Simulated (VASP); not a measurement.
The system is Si3C4.

```
Si C
1.0
     4.45000    0.00000    0.00000
     0.00000    4.45000    0.00000
     0.00000    0.00000    4.45000
Si C
3 4
Direct
  0.50000 0.00000 0.50000
  0.00000 0.50000 0.50000
  0.50000 0.50000 0.00000
  0.75000 0.75000 0.25000
  0.25000 0.25000 0.25000
  0.75000 0.25000 0.75000
  0.25000 0.75000 0.75000
```

```yaml
Program: VASP 6.6.1
Task: relaxation of cell and atoms
Functional: PBE
Potentials_or_basis: VASP PAW PBE potentials, release 64 (Si, C)
Cutoff: 600 eV
k_mesh: 4 × 4 × 4
Occupations: gaussian, width 0.2 eV
Spin: no spin polarisation
```

At the start: pressure -12.3 GPa; volume 12.59 Å³/atom.

Problem. How do energy, volume and symmetry change on relaxing?

Solution. Over 5 steps the energy falls by 117.8 meV/atom and the volume is 12.28 Å³/atom (-2.4 %); space group P-43m (No. 215, to 0.1 Å) before and after.

Step by step:
```tsv
step	energy change (eV)	largest force (eV/Å)	pressure (GPa)	volume (Å³)
1	0.0000	2.0305	-12.31	88.12
2	-0.2794	0.1063	19.68	76.36
3	-0.5455	0.8587	4.16	80.90
4	-0.7236	0.5314	2.47	83.01
5	-0.8248	0.0471	0.09	85.98
```

Final structure:
```yaml
crystal:
  lattice:
    - [4.41368, 0.00000, 0.00000]
    - [0.00000, 4.41368, 0.00000]
    - [0.00000, 0.00000, 4.41368]
  atoms:
    - { symbol: Si, position: [0.50000, 0.00000, 0.50000] }
    - { symbol: Si, position: [0.00000, 0.50000, 0.50000] }
    - { symbol: Si, position: [0.50000, 0.50000, 0.00000] }
    - { symbol: C, position: [0.72742, 0.72742, 0.27258] }
    - { symbol: C, position: [0.27258, 0.27258, 0.27258] }
    - { symbol: C, position: [0.72742, 0.27258, 0.72742] }
    - { symbol: C, position: [0.27258, 0.72742, 0.72742] }
```

Run time: the PBE cell relaxation behind this (7 atoms in its input) needed 46 s (wall time) on one MPI rank of Intel Xeon 8481C. Command: `mpirun -np 1 vasp_std > vasp.out`. The host was shared with other jobs, which can slow a run.
